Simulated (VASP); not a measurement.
Write the native input for VASP 6.6.1 that does the following.

```
Task                   : relaxation of the atoms
Functional             : PBE
Dispersion             : D3(BJ)
Potentials or basis    : VASP PAW PBE potentials, release 64 (B, As)
Cutoff                 : 450 eV
k mesh                 : 12 × 12 × 1
Occupations            : gaussian, width 0.02 eV
Spin                   : no spin polarisation
Dipole correction      : yes
Further INCAR settings : ALGO = Normal; EDIFF = 1e-07; NELMDL = -8; IBRION = 2; EDIFFG = -0.01; NSW = 60
```

The structure of BAs lies in POSCAR:

```
BAs
1.0
    3.4425557468      0.0000000000      0.0000000000
   -1.7212778734      2.9813407306      0.0000000000
    0.0000000000      0.0000000000     28.0000000000
B As
1 1
Direct
    0.3333333333      0.6666666667      0.5000000000
    0.6666666667      0.3333333333      0.5000000000
```

This cell differs from its parent crystal: biaxial strain +0.020.

These files were run (other wordings do the same):

INCAR

```
SYSTEM = BAs
PREC     = Accurate       ! precision mode
ENCUT    = 450            ! plane-wave cutoff, eV
EDIFF    = 1E-7           ! SCF threshold, eV
ISMEAR   = 0              ! smearing method
SIGMA    = 0.02           ! smearing width, eV
LREAL    = .FALSE.        ! projectors in reciprocal space
LASPH    = .TRUE.         ! aspherical terms in the spheres
NELM     = 120            ! most SCF steps
ALGO     = Normal         ! electronic algorithm
ISIF     = 2              ! what is computed and relaxed
LWAVE    = .FALSE.        ! write WAVECAR
LCHARG   = .FALSE.        ! write CHGCAR
LDIPOL   = .TRUE.       
IDIPOL   = 3            
DIPOL    = 0.5 0.5 0.500
GGA      = PE             ! functional
IVDW     = 12             ! dispersion correction
IBRION   = 2              ! ionic algorithm
NSW      = 60             ! ionic steps
EDIFFG   = -0.01          ! ionic threshold
GGA_COMPAT= .FALSE.      
NELMIN   = 4            
NELMDL   = -8
```

KPOINTS

```
regular mesh
0
G
  12 12 1
  0 0 0
```

Potentials or basis: VASP PAW PBE potentials, release 64 (B, As).

Run with:

```sh
$ cat potpaw_PBE.64/B/POTCAR potpaw_PBE.64/As/POTCAR > POTCAR
$ mpirun -np 1 vasp_std > vasp.out
```

It gave:

| Quantity | Value |
| --- | --- |
| Band gap on the k mesh | 0.78 eV |
| Dispersion energy per atom | -0.126 eV |

Caveat: the cell differs from its parent crystal (biaxial strain +0.020); semilocal functionals underestimate gaps, and a narrow one can read as zero.

Wall time 100 s on 1 thread of Oxide Virtual Turin-like Processor, on a shared host, peak memory 0.31 GiB.
